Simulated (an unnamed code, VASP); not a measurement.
Two plane-wave programs on ZrS2

Contents of POSCAR:

```
ZrS2
1.0
    3.6743990850      0.0000000000      0.0000000000
   -1.8371995425      3.1821229513      0.0000000000
    0.0000000000      0.0000000000      5.6225820232
Zr S
1 2
Direct
    0.0000000000      0.0000000000      0.0000000000
    0.3333333333      0.6666666667      0.2548363763
    0.6666666667      0.3333333333      0.7451636237
```

The input INCAR.step1:

```
SYSTEM = ZrS2
PREC = Accurate
ENCUT = 550
ISMEAR = -1
SIGMA = 0.02
LREAL = .FALSE.
LASPH = .TRUE.
NELM = 200
MAGMOM = 0 0 0 0 0 0 0 0 0
LSORBIT = .TRUE.
GGA_COMPAT = .FALSE.
LMAXMIX = 4
NBANDS = 37
GGA = PE
ALGO = Normal
EDIFF = 1E-5
LWAVE = .TRUE.
LCHARG = .FALSE.
```

File INCAR.step2:

```
SYSTEM = ZrS2
PREC = Accurate
ENCUT = 550
EDIFF = 1E-6
ISMEAR = -1
SIGMA = 0.02
LREAL = .FALSE.
LASPH = .TRUE.
NELM = 200
ALGO = Normal
ISIF = 2
LWAVE = .FALSE.
LCHARG = .FALSE.
MAGMOM = 0 0 0 0 0 0 0 0 0
LORBIT = 11
LSORBIT = .TRUE.
GGA_COMPAT = .FALSE.
LORBMOM = .TRUE.
LMAXMIX = 4
METAGGA = R2SCAN
LMIXTAU = .TRUE.
NBANDS = 37
ISTART = 1
```

The input KPOINTS:

```
regular mesh
0
G
  12 12 4
  0 0 0
```

Input for the unnamed code:

```yaml
crystal:
  lattice:
    - [3.674399085, 0.0, 0.0]
    - [-1.8371995425, 3.1821229513, 0.0]
    - [0.0, 0.0, 5.6225820232]
  atoms:
    - { symbol: Zr, position: [0.0, 0.0, 0.0] }
    - { symbol: S, position: [0.3333333333, 0.6666666667, 0.2548363763] }
    - { symbol: S, position: [0.6666666667, 0.3333333333, 0.7451636237] }
kpoints:
  mp_grid: { grid: [12, 12, 4] }
  band_path:
    path:
      - [0.0, 0.0, 0.0]
      - [0.5, 0.0, 0.0]
      - [0.3333333333, 0.3333333333, 0.0]
      - [0.0, 0.0, 0.5]
      - [0.5, 0.0, 0.5]
      - [0.3333333333, 0.3333333333, 0.5]
      - [0.0, 0.5, 0.5]
    npoints: 1
hamiltonian:
  xc: r2scan
scf:
  occupations: { method: fermi_dirac, width: 0.02 }
  n_extra_bands: 8
magnetization:
  noncollinear: true
  spin_orbit: true
output:
  forces: true
  stress: true
  eigenvalues: true
```

Change from the starting cell: uniaxial_z strain -4.0%.

Alike in both runs: task single point; functional r2SCAN; k mesh 12 × 12 × 4; occupations fermi-dirac, width 0.02 eV; non-collinear spin, spin-orbit coupling.

|  | VASP | unnamed code |
| --- | --- | --- |
| version | VASP 6.6.1 | unnamed code |
| potentials or method | VASP PAW PBE potentials, release 64 (Zr_sv, S) | plane waves, PAW |
| plane-wave cutoff (eV) | 550 | 500 |
| valence electrons in the cell | 24 | 24 |

```tsv
	VASP	unnamed code	unnamed code less VASP
pressure (GPa)	1.9	2.0	+0.04
traceless stress, the component that is largest in VASP (GPa)	1.08	1.05	-0.028
rms of the force components (eV/Å)	0.019	0.020	+0.0012
```

VASP's potentials were made for PBE, not for r2SCAN. Atom by atom the forces differ by 0.001 eV/Å (rms over components).

Cost of the runs:

|  | unnamed code | VASP |
| --- | --- | --- |
| wall time | 7.2 s | not given |
| run on | 2 threads | 1 core |
| processor | AMD EPYC 7R13 (Zen 3) | AMD EPYC 7571 |
| GPUs | 1 NVIDIA H100 GPU | none |
| launch command | not recorded | `mpirun -np 1 vasp_ncl > vasp.out` |

Each run was timed once on a host shared with other jobs, which can slow it. A run may also have computed things that aren't shown. The unnamed code was a development build. These times show the scale of the cost.
